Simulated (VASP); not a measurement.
**C: single point with PBE**

Crystal: C.

```
C
1.0
     2.60535    0.00000    0.00000
    -1.30267    2.25630    0.00000
     0.00000    0.00000    2.80035
C
3
Direct
  0.50000 0.50000 0.33333
  0.50000 0.00000 0.00000
  0.00000 0.50000 0.66667
```

```yaml
Program: VASP 6.6.1
Task: single point
Functional: PBE
Potentials_or_basis: VASP PAW PBE potentials, release 64 (C)
Cutoff: 600 eV
k_mesh: 12 × 12 × 10
Occupations: gaussian, width 0.02 eV
Spin: no spin polarisation
```

```
Pressure               : 0.0 GPa
Band gap on the k mesh : 1.93 eV (least direct gap 4.64 eV)
```

Stress tensor (GPa, compression positive):
```
-0.01  0.00  0.00
 0.00 -0.01  0.00
 0.00  0.00  0.09
```

Levels at points of the mesh, in eV from the valence-band top:
| k point | band 4 | band 5 | band 6 | band 7 | band 8 | band 9 |
| --- | --- | --- | --- | --- | --- | --- |
| (0.00, 0.00, 0.00) | -6.57 | -1.87 | -1.87 | 6.82 | 6.82 | 9.37 |
| (0.50, 0.00, 0.00) | -5.68 | -5.50 | -4.22 | 1.93 | 4.11 | 8.13 |
| (0.00, 0.00, 0.50) | -3.14 | -1.61 | 0.00 | 4.92 | 4.92 | 7.26 |
| (0.50, 0.00, 0.50) | -11.72 | -4.47 | -3.38 | 2.71 | 4.01 | 10.15 |

Wall time 17 s on 1 thread of Intel Xeon 8481C (shared host), peak memory 0.14 GiB.

A k mesh can miss the band edges.
